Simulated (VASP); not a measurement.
# Ta3N in VASP: single point with PBE

Aim: the single point of Ta3N with PBE.

Everything below comes from runs of VASP 6.6.1. Logs are shortened: lines on timing, memory, paths and dates and some standing lists are left out, and cuts for length are marked.

**1. The cell of the first run**

The cell holds a slab with vacuum, 4 atoms: a = 2.874 Å, b = 2.874 Å, c = 20.027 Å, α = 90.00°, β = 90.00°, γ = 109.47°.

**2. Single point, PBE**

The input, INCAR:

```
SYSTEM = Ta3N
PREC = Accurate
ENCUT = 520
EDIFF = 1E-6
ISMEAR = 0
SIGMA = 0.1
LREAL = .False.
LASPH = .True.
NELM = 100
ALGO = Normal
ISIF = 2
LWAVE = .False.
LCHARG = .True.
LDIPOL = .True.
IDIPOL = 3
DIPOL = 0.5 0.5 0.356
GGA = PE
LELF = .True.
LVHAR = .True.
LVACPOTAV = .True.
NBANDS = 27
```

The input, KPOINTS:

```
Automatic mesh
0
Gamma
  10 10 1
  0 0 0
```

The input, POSCAR:

```
Ta3N
1.0
    2.8743098524      0.0000000000      0.0000000000
   -0.9581032841      2.7099253172      0.0000000000
    0.0000000000      0.0000000000     20.0266897040
Ta N
3 1
Direct
    0.5000000000      0.5000000000      0.1997334587
    0.0000000000      0.0000000000      0.3127671377
    0.5000000000      0.5000000000      0.4257663064
    0.5000000000      1.0000000000      0.4872277085
```

Potentials or basis: VASP PAW PBE potentials, release 64 (Ta_pv, N).

On the command line:

```bash
$ cat potpaw_PBE.64/Ta_pv/POTCAR potpaw_PBE.64/N/POTCAR > POTCAR
$ mpirun -np 1 vasp_std > vasp.out
```

OUTCAR:

```text
SYSTEM = Ta3N
   PREC = Accurate
   ENCUT = 520
   EDIFF = 1E-6
   ISMEAR = 0
   LREAL = .False.
   LASPH = .True.
   NELM = 100
   ISIF = 2
   GGA = PE

 ion  position               nearest neighbor table
   1  0.500  0.500  0.200-   2 2.81   2 2.81   2 3.26   2 3.26
   2  0.000  0.000  0.313-   3 2.81   3 2.81   1 2.81   1 2.81   3 3.26   3 3.26   1 3.26   1 3.26

   3  0.500  0.500  0.426-   4 1.89   4 1.89   2 2.81   2 2.81   2 3.26   2 3.26
   4  0.500  0.000  0.487-   3 1.89   3 1.89

  LATTYP: Found a base centered orthorhombic cell.
 ALAT       =     3.3189671341
 B/A-ratio  =     1.4142135623
 C/A-ratio  =     6.0340126596

  Lattice vectors:

 A1 = (   2.8743098524,   0.0000000000,   0.0000000000)
 A2 = (  -0.9581032841,   2.7099253172,   0.0000000000)
 A3 = (   0.0000000000,   0.0000000000,  20.0266897040)

Analysis of symmetry for initial positions (statically):
=====================================================================
 Subroutine PRICEL returns:
 Original cell was already a primitive cell.

 Routine SETGRP: Setting up the symmetry group for a
 base centered orthorhombic supercell.

 Subroutine GETGRP returns: Found  2 space group operations
 (whereof  2 operations were pure point group operations)
 out of a pool of  8 trial point group operations.

The static configuration has the point symmetry C_2 .

Analysis of symmetry for dynamics (positions and initial velocities):
=====================================================================
 Subroutine PRICEL returns:
 Original cell was already a primitive cell.

 Routine SETGRP: Setting up the symmetry group for a
 base centered orthorhombic supercell.

 Subroutine GETGRP returns: Found  2 space group operations
 (whereof  2 operations were pure point group operations)
 out of a pool of  8 trial point group operations.

The dynamic configuration has the point symmetry C_2 .

 Subroutine INISYM returns: Found  2 space group operations
 (whereof  2 operations are pure point group operations),
 and found     1 'primitive' translations

----------------------------------------------------------------------------------------

                                     Primitive cell

  volume of cell :     155.9912

  direct lattice vectors                    reciprocal lattice vectors
     2.874309852  0.000000000  0.000000000     0.347909603  0.123004620  0.000000000
    -0.958103284  2.709925317  0.000000000     0.000000000  0.369013859  0.000000000
     0.000000000  0.000000000 20.026689704     0.000000000  0.000000000  0.049933365

  length of vectors
     2.874309852  2.874309852 20.026689704     0.369013859  0.369013859  0.049933365

  position of ions in fractional coordinates (direct lattice)
     0.500000000  0.500000000  0.199733459
     0.000000000  0.000000000  0.312767138
     0.500000000  0.500000000  0.425766306
     0.500000000  0.000000000  0.487227709

  ion indices of the primitive-cell ions
   primitive index   ion index
                 1           1
                 2           2
                 3           3
                 4           4

----------------------------------------------------------------------------------------

 KPOINTS: Automatic mesh

Automatic generation of k-mesh.
 Grid dimensions read from file:
 generate k-points for:   10   10    1

 Generating k-lattice:

  Cartesian coordinates                     Fractional coordinates (reciprocal lattice)
     0.034790960  0.012300462  0.000000000     0.100000000  0.000000000  0.000000000
     0.000000000  0.036901386  0.000000000     0.000000000  0.100000000  0.000000000
     0.000000000  0.000000000  0.049933365     0.000000000  0.000000000  1.000000000

  Length of vectors
     0.036901386  0.036901386  0.049933365

  Shift w.r.t. Gamma in fractional coordinates (k-lattice)
     0.000000000  0.000000000  0.000000000

 Subroutine IBZKPT returns following result:
 ===========================================

 Found     52 irreducible k-points:

 Following reciprocal coordinates:
            Coordinates               Weight
  0.000000  0.000000  0.000000      1.000000
  0.100000  0.000000  0.000000      2.000000
  0.000000  0.100000  0.000000      2.000000
  0.200000  0.000000  0.000000      2.000000
  0.000000  0.200000  0.000000      2.000000
  0.300000  0.000000  0.000000      2.000000
[... 16 lines left out ...]
 -0.300000  0.100000  0.000000      2.000000
  0.100000 -0.300000  0.000000      2.000000
 [... further k-points ...]
   k-points           NKPTS =     52   k-points in BZ     NKDIM =     52   number of bands    NBANDS=     27
   number of dos      NEDOS =    301   number of ions     NIONS =      4
   total plane-waves  NPLWV =  86400
   dimension x,y,z NGX =    24 NGY =   24 NGZ =  150
   dimension x,y,z NGXF=    48 NGYF=   48 NGZF=  300
   ions per type =               3   1
   NGX,Y,Z   is equivalent  to a cutoff of  13.88, 13.88, 12.45 a.u.
   NGXF,Y,Z  is equivalent  to a cutoff of  27.76, 27.76, 24.90 a.u.
 SYSTEM =  Ta3N
   PREC   = accura    normal or accurate (medium, high low for compatibility)
   ISTART =      0    job   : 0-new  1-cont  2-samecut
   ICHARG =      2    charge: 1-file 2-atom 10-const
   ISPIN  =      1    spin polarized calculation?
   LNONCOLLINEAR =      F non collinear calculations
   LSORBIT =      F    spin-orbit coupling
   LASPH  =      T    aspherical Exc in radial PAW
   ENCUT  =  520.0 eV  38.22 Ry    6.18 a.u.   5.34  5.34 37.24*2*pi/ulx,y,z
   NELM   =    100;   NELMIN=  2; NELMDL= -5     # of ELM steps
   EDIFF  = 0.1E-05   stopping-criterion for ELM
   LREAL  =      F    real-space projection
   EDIFFG = 0.1E-04   stopping-criterion for IOM
   NSW    =      0    number of steps for IOM
   IBRION =     -1    ionic relax: 0-MD 1-quasi-New 2-CG
   NFREE  =      0    steps in history (QN), initial steepest desc. (CG)
   ISIF   =      2    stress and relaxation
   ISYM   =      2    0-nonsym 1-usesym 2-fastsym
   POTIM  = 0.5000    time-step for ionic-motion
   TEBEG  =    0.0;   TEEND  =   0.0 temperature during run
   PSTRESS=    0.0 pullay stress
   NELECT =      38.0000    total number of electrons
   NUPDOWN=      -1.0000    fix difference up-down
   EMIN   =  10.00;   EMAX   =-10.00  energy-range for DOS
   EFERMI =   0.00;   METHOD = LEGACY
   ISMEAR =     0;   SIGMA  =   0.10  broadening in eV -4-tet -1-fermi 0-gaus
   EFERMI_NEDOS =   21; number of points for ismear=-14 and -15
   IALGO  =     38    algorithm
   IMIX   =      4    mixing-type and parameters
     AMIX     =   0.40;   BMIX     =  1.00
     AMIX_MAG =   1.60;   BMIX_MAG =  1.00
  volume/ion in A,a.u.               =      39.00       263.17
  Fermi-wavevector in a.u.,A,eV,Ry     =   1.022436  1.932123 14.223187  1.045375
  Thomas-Fermi vector in A             =   2.156115
   LORBIT       =      0    0 simple, 1 ext, 2 COOP (PROOUT), +10 PAW based schemes
   GGA     = PE    functional components
   LHFCALC =     F    Hartree Fock is set to
   AEXX    =    0.0000 exact exchange contribution
   IVDW    =     0    specifies the selected vdW correction
   LEPSILON=     F    determine dielectric tensor
   LRPA    =     F    only Hartree local field effects (RPA)
 non-spin polarized calculation
 Gauss-broadening in eV      SIGMA  =   0.10
  energy-cutoff  :      520.00
  volume of cell :      155.99
 maximum number of plane-waves:      4238
 NGX is ok and might be reduce to    24

 dipolmoment           0.000000      0.000000     -0.008646 electrons x Angstroem

 number of electron      37.9999996 magnetization

 dipolmoment           0.000000      0.000000      0.115921 electrons x Angstroem

 Free energy of the ion-electron system (eV)
  ---------------------------------------------------
  ext. energy  EPLUGINS =         0.00000000
  ---------------------------------------------------
  free energy    TOTEN  =       -42.10428264 eV

  energy without entropy =      -42.08711999  energy(sigma->0) =      -42.09570132

 E-fermi :  -1.6094     XC(G=0):  -5.7289

 val. band max:       -1.6109474865   @ k =   0.5000   0.2000   0.0000
 cond. band min:      -1.5991778218   @ k =   0.3000   0.2000   0.0000
 fundamental gap:      0.0117696646
 Fermi energy:        -1.6093673805

 k-point     1 :       0.0000    0.0000    0.0000
  band No.  band energies     occupation
      1     -35.9674      2.00000
      2     -35.5683      2.00000
      3     -35.2943      2.00000
      4     -35.1350      2.00000
      5     -35.0772      2.00000
      6     -34.9334      2.00000
[... 19 lines left out ...]
     26       2.2394      0.00000
     27       2.4629      0.00000

 k-point     2 :       0.1000    0.0000    0.0000
  band No.  band energies     occupation
      1     -35.9458      2.00000
      2     -35.5773      2.00000
      3     -35.3283      2.00000
      4     -35.2015      2.00000
      5     -35.1194      2.00000
      6     -34.9540      2.00000
[... 19 lines left out ...]
     26       2.2678      0.00000
     27       2.4799      0.00000

 k-point     3 :       0.0000    0.1000    0.0000
  band No.  band energies     occupation
      1     -35.9446      2.00000
      2     -35.5744      2.00000
      3     -35.3339      2.00000
      4     -35.2185      2.00000
      5     -35.1120      2.00000
      6     -34.9694      2.00000
[... 19 lines left out ...]
     26       2.1759      0.00000
     27       2.4989      0.00000

 k-point     4 :       0.2000    0.0000    0.0000
  band No.  band energies     occupation
      1     -35.8945      2.00000
      2     -35.6275      2.00000
      3     -35.4535      2.00000
      4     -35.3762      2.00000
      5     -35.1750      2.00000
      6     -35.0391      2.00000
[... 19 lines left out ...]
     26       2.2656      0.00000
     27       2.3355      0.00000

 k-point     5 :       0.0000    0.2000    0.0000
  band No.  band energies     occupation
      1     -35.8916      2.00000
      2     -35.6210      2.00000
      3     -35.4749      2.00000
      4     -35.4301      2.00000
      5     -35.1581      2.00000
      6     -35.0520      2.00000
[... 19 lines left out ...]
     26       2.0635      0.00000
     27       2.6001      0.00000

 k-point     6 :       0.3000    0.0000    0.0000
  band No.  band energies     occupation
      1     -35.8740      2.00000
      2     -35.7725      2.00000
      3     -35.6184      2.00000
      4     -35.5365      2.00000
      5     -35.2045      2.00000
      6     -35.1665      2.00000
[... 444 lines left out ...]
      1     -35.9476      2.00000
      2     -35.8406      2.00000
      3     -35.7619      2.00000
      4     -35.5685      2.00000
      5     -35.2766      2.00000
      6     -35.2647      2.00000
[... 19 lines left out ...]
     26       3.3194      0.00000
     27       3.6361      0.00000

 k-point    22 :       0.1000   -0.4000    0.0000
  band No.  band energies     occupation
      1     -36.0077      2.00000
      2     -35.9169      2.00000
      3     -35.8002      2.00000
      4     -35.5537      2.00000
      5     -35.2591      2.00000
      6     -35.2334      2.00000
[... 19 lines left out ...]
     26       3.0089      0.00000
     27       3.4297      0.00000

 k-point    23 :      -0.3000    0.1000    0.0000
  band No.  band energies     occupation
      1     -35.8637      2.00000
      2     -35.7136      2.00000
      3     -35.5743      2.00000
      4     -35.5309      2.00000
      5     -35.2655      2.00000
      6     -35.1978      2.00000
[... 19 lines left out ...]
     26       2.1767      0.00000
     27       2.7701      0.00000

 k-point    24 :       0.1000   -0.3000    0.0000
  band No.  band energies     occupation
      1     -35.8691      2.00000
      2     -35.7267      2.00000
      3     -35.6838      2.00000
      4     -35.5274      2.00000
      5     -35.2417      2.00000
      6     -35.1833      2.00000
[... 19 lines left out ...]
     26       2.0862      0.00000
     27       2.7984      0.00000

 [... further k-points ...]

------------------------ aborting loop because EDIFF is reached ----------------------------------------

  FORCE on cell =-STRESS in cart. coord.  units (eV):
  Direction    XX          YY          ZZ          XY          YZ          ZX
  --------------------------------------------------------------------------------------
  -------------------------------------------------------------------------------------
  Total        3.6650794      5.4879366      3.4096410     -2.1351905      0.0000000      0.0000000
  in kB       37.6438381     56.3663080     35.0202432    -21.9304293      0.0000000      0.0000000
  external PRESSURE =      43.0101298 kB  Pullay stress =       0.0000000 kB

 VOLUME and BASIS-vectors are now :
 -----------------------------------------------------------------------------
  energy-cutoff  :      520.00
  volume of cell :      155.99
      direct lattice vectors                 reciprocal lattice vectors
     2.874309852  0.000000000  0.000000000     0.347909603  0.123004620  0.000000000
    -0.958103284  2.709925317  0.000000000     0.000000000  0.369013859  0.000000000
     0.000000000  0.000000000 20.026689704     0.000000000  0.000000000  0.049933365

 POSITION                                       TOTAL-FORCE (eV/Angst)
 -----------------------------------------------------------------------------------
      0.95810      1.35496      4.00000        -0.000000      0.000000      0.222858
      0.00000      0.00000      6.26369        -0.000000      0.000000     -1.860100
      0.95810      1.35496      8.52669        -0.000000      0.000000      1.443908
      1.43715      0.00000      9.75756         0.000000      0.000000      0.193334
 -----------------------------------------------------------------------------------
    total drift:                                0.000000      0.000000     -0.000119

  FREE ENERGIE OF THE ION-ELECTRON SYSTEM (eV)
  ---------------------------------------------------
  free  energy   TOTEN  =       -42.1042826396 eV

  energy  without entropy=      -42.0871199912  energy(sigma->0) =      -42.09570132

 vacuum level on the upper side and lower side of the slab         5.889         3.196
```

Wall time 7.6 min (1 thread of Intel Xeon 6975P-C (Granite Rapids), shared host); peak memory 0.38 GiB.

Results:

* Free energy: -42.1043 eV
* Largest force: 1.860 eV/Å
* Band gap on the k mesh: zero (bands 19 and 20 overlap by 1.09 eV)

Forces on the atoms (eV/Å):
```
Ta   0.000  0.000  0.223
Ta   0.000  0.000 -1.860
Ta   0.000  0.000  1.444
N    0.000  0.000  0.193
```

Caveat: spin-orbit coupling is left out, which moves the levels of the heavy elements.
